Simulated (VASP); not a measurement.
# Zr5AlN6 (P4/mmm) in VASP: single point with PBE

Aim: the single point of Zr5AlN6 with PBE.

Program: VASP 6.6.1. These are calculated values, not measurements. Logs are shortened: lines on timing, memory, paths and dates and some standing lists are left out, and cuts for length are marked.

### 1 The cell of the first run

The structure is tetragonal, space group P4/mmm (No. 123). The conventional cell has a = 3.213 Å, b = 3.213 Å, c = 13.570 Å, α = 90.00°, β = 90.00°, γ = 90.00°. Within 2.9 Å of Zr (site symmetry 4mm) lie 6 N at 2.21 to 2.31 Å. Within 3.0 Å of Zr (site symmetry 4mm) lie 6 N at 2.27 to 2.43 Å. Within 3.0 Å of Zr (site symmetry 4/mmm) lie 6 N at 2.26 to 2.27 Å. Al (site symmetry 4/mmm) has 6 N at 2.02 to 2.27 Å within 2.7 Å. N (site symmetry 4mm) has 6 Zr at 2.26 to 2.31 Å within 3.0 Å. Within 3.0 Å of N (site symmetry 4/mmm) lie 6 Zr at 2.27 to 2.34 Å. Within 2.7 Å of N (site symmetry 4mm) lie 1 Al at 2.02 Å and 5 Zr at 2.28 to 2.43 Å. Within 2.9 Å of N (site symmetry 4/mmm) lie 2 Zr at 2.21 Å and 4 Al at 2.27 Å.

### 2 Single point, PBE

Contents of INCAR:

```
SYSTEM = Zr5AlN6
  PREC = Accurate
  ENCUT = 520
  EDIFF = 1E-7
  ISMEAR = 0
  SIGMA = 0.1
  LREAL = .FALSE.
  LASPH = .TRUE.
  NELM = 60
  ALGO = Normal
  ISIF = 2
  LWAVE = .FALSE.
  LCHARG = .FALSE.
  GGA = PE
  NBANDS = 58
```

Contents of KPOINTS:

```
regular mesh
0
G
  12 12 4
  0 0 0
```

Contents of POSCAR:

```
Zr5AlN6
1.0
    3.2129147166      0.0000000000      0.0000000000
    0.0000000000      3.2129147166      0.0000000000
    0.0000000000      0.0000000000     13.5703995246
Zr Al N
5 1 6
Direct
    0.0000000000      0.0000000000      0.6630146930
    0.5000000000      0.5000000000      0.8277293391
    0.0000000000      0.0000000000      0.0000000000
    0.5000000000      0.5000000000      0.1722706609
    0.0000000000      0.0000000000      0.3369853070
    0.5000000000      0.5000000000      0.5000000000
    0.0000000000      0.0000000000      0.8331425029
    0.5000000000      0.5000000000      0.0000000000
    0.0000000000      0.0000000000      0.1668574971
    0.5000000000      0.5000000000      0.3514219861
    0.0000000000      0.0000000000      0.5000000000
    0.5000000000      0.5000000000      0.6485780139
```

Potentials or basis: VASP PAW PBE potentials, release 64 (Zr_sv, Al, N).

Run with:

```sh
cat potpaw_PBE.64/Zr_sv/POTCAR potpaw_PBE.64/Al/POTCAR potpaw_PBE.64/N/POTCAR > POTCAR
mpirun -np 1 vasp_std > vasp.out
```

OUTCAR:

```text
SYSTEM = Zr5AlN6
   PREC = Accurate
   ENCUT = 520
   EDIFF = 1E-7
   ISMEAR = 0
   LREAL = .FALSE.
   LASPH = .TRUE.
   NELM = 60
   ISIF = 2
   GGA = PE

 ion  position               nearest neighbor table
   1  0.000  0.000  0.663-  11 2.21  12 2.28  12 2.28  12 2.28  12 2.28   7 2.31   6 3.17   6 3.17
                             6 3.17   6 3.17   2 3.19   2 3.19   2 3.19   2 3.19
   2  0.500  0.500  0.828-   7 2.27   7 2.27   7 2.27   7 2.27   8 2.34  12 2.43   1 3.19   1 3.19
                             1 3.19   1 3.19   3 3.26   3 3.26   3 3.26   3 3.26
   3  0.000  0.000  0.000-   7 2.26   9 2.26   8 2.27   8 2.27   8 2.27   8 2.27   4 3.26   4 3.26
                             2 3.26   4 3.26   2 3.26   2 3.26   4 3.26   2 3.26
   4  0.500  0.500  0.172-   9 2.27   9 2.27   9 2.27   9 2.27   8 2.34  10 2.43   5 3.19   5 3.19
                             5 3.19   5 3.19   3 3.26   3 3.26   3 3.26   3 3.26
   5  0.000  0.000  0.337-  11 2.21  10 2.28  10 2.28  10 2.28  10 2.28   9 2.31   6 3.17   6 3.17
                             6 3.17   6 3.17   4 3.19   4 3.19   4 3.19   4 3.19
   6  0.500  0.500  0.500-  10 2.02  12 2.02  11 2.27  11 2.27  11 2.27  11 2.27   5 3.17   5 3.17
                             1 3.17   5 3.17   1 3.17   1 3.17   5 3.17   1 3.17
   7  0.000  0.000  0.833-   3 2.26   2 2.27   2 2.27   2 2.27   2 2.27   1 2.31
   8  0.500  0.500  0.000-   3 2.27   3 2.27   3 2.27   3 2.27   4 2.34   2 2.34
   9  0.000  0.000  0.167-   3 2.26   4 2.27   4 2.27   4 2.27   4 2.27   5 2.31
  10  0.500  0.500  0.351-   6 2.02   5 2.28   5 2.28   5 2.28   5 2.28   4 2.43
  11  0.000  0.000  0.500-   1 2.21   5 2.21   6 2.27   6 2.27   6 2.27   6 2.27
  12  0.500  0.500  0.649-   6 2.02   1 2.28   1 2.28   1 2.28   1 2.28   2 2.43

  LATTYP: Found a simple tetragonal cell.
 ALAT       =     3.2129147166
 C/A-ratio  =     4.2237036217

  Lattice vectors:

 A1 = (   3.2129147166,   0.0000000000,   0.0000000000)
 A2 = (   0.0000000000,   3.2129147166,   0.0000000000)
 A3 = (   0.0000000000,   0.0000000000,  13.5703995246)

Analysis of symmetry for initial positions (statically):
=====================================================================
 Subroutine PRICEL returns:
 Original cell was already a primitive cell.

 Routine SETGRP: Setting up the symmetry group for a
 simple tetragonal supercell.

 Subroutine GETGRP returns: Found 16 space group operations
 (whereof 16 operations were pure point group operations)
 out of a pool of 16 trial point group operations.

The static configuration has the point symmetry D_4h.

Analysis of symmetry for dynamics (positions and initial velocities):
=====================================================================
 Subroutine PRICEL returns:
 Original cell was already a primitive cell.

 Routine SETGRP: Setting up the symmetry group for a
 simple tetragonal supercell.

 Subroutine GETGRP returns: Found 16 space group operations
 (whereof 16 operations were pure point group operations)
 out of a pool of 16 trial point group operations.

The dynamic configuration has the point symmetry D_4h.

 Subroutine INISYM returns: Found 16 space group operations
 (whereof 16 operations are pure point group operations),
 and found     1 'primitive' translations

----------------------------------------------------------------------------------------

                                     Primitive cell

  volume of cell :     140.0848

  direct lattice vectors                    reciprocal lattice vectors
     3.212914717  0.000000000  0.000000000     0.311243867  0.000000000  0.000000000
     0.000000000  3.212914717  0.000000000     0.000000000  0.311243867  0.000000000
     0.000000000  0.000000000 13.570399525     0.000000000  0.000000000  0.073689798

  length of vectors
     3.212914717  3.212914717 13.570399525     0.311243867  0.311243867  0.073689798

  position of ions in fractional coordinates (direct lattice)
     0.000000000  0.000000000  0.663014693
     0.500000000  0.500000000  0.827729339
     0.000000000  0.000000000  0.000000000
     0.500000000  0.500000000  0.172270661
     0.000000000  0.000000000  0.336985307
     0.500000000  0.500000000  0.500000000
     0.000000000  0.000000000  0.833142503
     0.500000000  0.500000000  0.000000000
     0.000000000  0.000000000  0.166857497
     0.500000000  0.500000000  0.351421986
[... 29 lines left out ...]
     0.025936989  0.000000000  0.000000000     0.083333333  0.000000000  0.000000000
     0.000000000  0.025936989  0.000000000     0.000000000  0.083333333  0.000000000
     0.000000000  0.000000000  0.018422450     0.000000000  0.000000000  0.250000000

  Length of vectors
     0.025936989  0.025936989  0.018422450

  Shift w.r.t. Gamma in fractional coordinates (k-lattice)
     0.000000000  0.000000000  0.000000000

 Subroutine IBZKPT returns following result:
 ===========================================

 Found     84 irreducible k-points:

 Following reciprocal coordinates:
            Coordinates               Weight
  0.000000  0.000000  0.000000      1.000000
  0.083333  0.000000  0.000000      4.000000
  0.166667  0.000000  0.000000      4.000000
  0.250000  0.000000  0.000000      4.000000
  0.333333  0.000000  0.000000      4.000000
  0.416667  0.000000  0.000000      4.000000
[... 16 lines left out ...]
  0.333333  0.333333  0.000000      4.000000
  0.416667  0.333333  0.000000      8.000000
 [... further k-points ...]
   k-points           NKPTS =     84   k-points in BZ     NKDIM =     84   number of bands    NBANDS=     58
   number of dos      NEDOS =    301   number of ions     NIONS =     12
   total plane-waves  NPLWV =  62208
   dimension x,y,z NGX =    24 NGY =   24 NGZ =  108
   dimension x,y,z NGXF=    48 NGYF=   48 NGZF=  216
   ions per type =               5   1   6
   NGX,Y,Z   is equivalent  to a cutoff of  12.42, 12.42, 13.23 a.u.
   NGXF,Y,Z  is equivalent  to a cutoff of  24.84, 24.84, 26.46 a.u.
 SYSTEM =  Zr5AlN6
   PREC   = accura    normal or accurate (medium, high low for compatibility)
   ISTART =      0    job   : 0-new  1-cont  2-samecut
   ICHARG =      2    charge: 1-file 2-atom 10-const
   ISPIN  =      1    spin polarized calculation?
   LNONCOLLINEAR =      F non collinear calculations
   LSORBIT =      F    spin-orbit coupling
   LASPH  =      T    aspherical Exc in radial PAW
   ENCUT  =  520.0 eV  38.22 Ry    6.18 a.u.   5.97  5.97 25.23*2*pi/ulx,y,z
   NELM   =     60;   NELMIN=  2; NELMDL= -5     # of ELM steps
   EDIFF  = 0.1E-06   stopping-criterion for ELM
   LREAL  =      F    real-space projection
   EDIFFG = 0.1E-05   stopping-criterion for IOM
   NSW    =      0    number of steps for IOM
   IBRION =     -1    ionic relax: 0-MD 1-quasi-New 2-CG
   NFREE  =      0    steps in history (QN), initial steepest desc. (CG)
   ISIF   =      2    stress and relaxation
   ISYM   =      2    0-nonsym 1-usesym 2-fastsym
   POTIM  = 0.5000    time-step for ionic-motion
   TEBEG  =    0.0;   TEEND  =   0.0 temperature during run
   PSTRESS=    0.0 pullay stress
   NELECT =      93.0000    total number of electrons
   NUPDOWN=      -1.0000    fix difference up-down
   EMIN   =  10.00;   EMAX   =-10.00  energy-range for DOS
   EFERMI =   0.00;   METHOD = LEGACY
   ISMEAR =     0;   SIGMA  =   0.10  broadening in eV -4-tet -1-fermi 0-gaus
   EFERMI_NEDOS =   21; number of points for ismear=-14 and -15
   IALGO  =     38    algorithm
   IMIX   =      4    mixing-type and parameters
     AMIX     =   0.40;   BMIX     =  1.00
     AMIX_MAG =   1.60;   BMIX_MAG =  1.00
  volume/ion in A,a.u.               =      11.67        78.78
  Fermi-wavevector in a.u.,A,eV,Ry     =   1.428144  2.698802 27.750396  2.039597
  Thomas-Fermi vector in A             =   2.548238
   LORBIT       =      0    0 simple, 1 ext, 2 COOP (PROOUT), +10 PAW based schemes
   GGA     = PE    functional components
   LHFCALC =     F    Hartree Fock is set to
   AEXX    =    0.0000 exact exchange contribution
   IVDW    =     0    specifies the selected vdW correction
   LEPSILON=     F    determine dielectric tensor
   LRPA    =     F    only Hartree local field effects (RPA)
 non-spin polarized calculation
 Gauss-broadening in eV      SIGMA  =   0.10
  energy-cutoff  :      520.00
  volume of cell :      140.08
 maximum number of plane-waves:      3812
 NGX is ok and might be reduce to    24

 number of electron      92.9999995 magnetization

 Free energy of the ion-electron system (eV)
  ---------------------------------------------------
  ext. energy  EPLUGINS =         0.00000000
  ---------------------------------------------------
  free energy    TOTEN  =      -115.27247697 eV

  energy without entropy =     -115.25606244  energy(sigma->0) =     -115.26426970

 E-fermi :  11.6260     XC(G=0): -12.3593

 val. band max:       11.6243606695   @ k =   0.3333   0.3333   0.5000
 cond. band min:      11.6277901206   @ k =   0.3333   0.3333   0.2500
 fundamental gap:      0.0034294511
 Fermi energy:        11.6260409919

 k-point     1 :       0.0000    0.0000    0.0000
  band No.  band energies     occupation
      1     -37.9415      2.00000
      2     -37.8348      2.00000
      3     -37.8119      2.00000
      4     -37.7155      2.00000
      5     -37.7088      2.00000
      6     -16.4473      2.00000
[... 1453 lines left out ...]
     57      15.5951      0.00000
     58      15.6463      0.00000

 [... further k-points ...]

------------------------ aborting loop because EDIFF is reached ----------------------------------------

  FORCE on cell =-STRESS in cart. coord.  units (eV):
  Direction    XX          YY          ZZ          XY          YZ          ZX
  --------------------------------------------------------------------------------------
  -------------------------------------------------------------------------------------
  Total        0.1752354      0.1752354      0.1658675      0.0000000      0.0000000      0.0000000
  in kB        2.0042013      2.0042013      1.8970594      0.0000000      0.0000000      0.0000000
  external PRESSURE =       1.9684874 kB  Pullay stress =       0.0000000 kB

 VOLUME and BASIS-vectors are now :
 -----------------------------------------------------------------------------
  energy-cutoff  :      520.00
  volume of cell :      140.08
      direct lattice vectors                 reciprocal lattice vectors
     3.212914717  0.000000000  0.000000000     0.311243867  0.000000000  0.000000000
     0.000000000  3.212914717  0.000000000     0.000000000  0.311243867  0.000000000
     0.000000000  0.000000000 13.570399525     0.000000000  0.000000000  0.073689798

 POSITION                                       TOTAL-FORCE (eV/Angst)
 -----------------------------------------------------------------------------------
      0.00000      0.00000      8.99737        -0.000000     -0.000000     -0.008765
      1.60646      1.60646     11.23262        -0.000000     -0.000000     -0.000201
      0.00000      0.00000      0.00000        -0.000000     -0.000000      0.000000
      1.60646      1.60646      2.33778        -0.000000      0.000000      0.000201
      0.00000      0.00000      4.57303         0.000000     -0.000000      0.008765
      1.60646      1.60646      6.78520        -0.000000     -0.000000      0.000000
      0.00000      0.00000     11.30608         0.000000     -0.000000     -0.001189
      1.60646      1.60646      0.00000        -0.000000     -0.000000      0.000000
      0.00000      0.00000      2.26432        -0.000000     -0.000000      0.001189
      1.60646      1.60646      4.76894        -0.000000     -0.000000      0.010256
      0.00000      0.00000      6.78520        -0.000000     -0.000000      0.000000
      1.60646      1.60646      8.80146        -0.000000      0.000000     -0.010256
 -----------------------------------------------------------------------------------
    total drift:                                0.000000     -0.000000      0.000000

  FREE ENERGIE OF THE ION-ELECTRON SYSTEM (eV)
  ---------------------------------------------------
  free  energy   TOTEN  =      -115.2724769679 eV

  energy  without entropy=     -115.2560624359  energy(sigma->0) =     -115.26426970
```

Run time: 15 min. Hardware: 1 thread of Intel Xeon 8481C, shared host; peak memory 0.59 GiB.

What came out:

| Item | Value |
| --- | --- |
| Free energy | -115.2725 eV |
| Pressure | 0.2 GPa |
| Largest force | 0.010 eV/Å |
| Band gap on the k mesh | zero (an odd number of electrons rules out a gap without spin polarisation) |

Forces in eV/Å, atoms in the order of the input:
```
Zr   0.000  0.000 -0.009
Zr   0.000  0.000  0.000
Zr   0.000  0.000  0.000
Zr   0.000  0.000  0.000
Zr   0.000  0.000  0.009
Al   0.000  0.000  0.000
N    0.000  0.000 -0.001
N    0.000  0.000  0.000
N    0.000  0.000  0.001
N    0.000  0.000  0.010
N    0.000  0.000  0.000
N    0.000  0.000 -0.010
```

Levels at points of the mesh, in eV from the Fermi level:
```
           k point  band 43  band 44  band 45  band 46  band 47  band 48  band 49  band 50
(0.00, 0.00, 0.00)    -2.88    -2.39    -2.29    -2.29    -2.27    -1.32    -0.80    -0.03
(0.50, 0.00, 0.00)    -3.75    -3.00     1.47     1.64     1.73     1.87     1.97     2.11
(0.50, 0.50, 0.00)    -3.10    -3.03    -3.03    -2.78    -0.99    -0.99     0.62     0.62
(0.00, 0.00, 0.50)    -2.83    -2.83    -2.37    -2.37    -2.21    -1.41    -0.74     0.24
(0.50, 0.00, 0.50)    -3.65    -3.00     1.26     1.61     1.89     1.99     2.09     2.25
(0.50, 0.50, 0.50)    -3.69    -3.27    -2.24    -2.24    -1.62    -1.62     1.21     1.21
```

Caveat: an odd number of electrons without spin polarisation forces a metal; a magnetic or distorted state may lie lower.
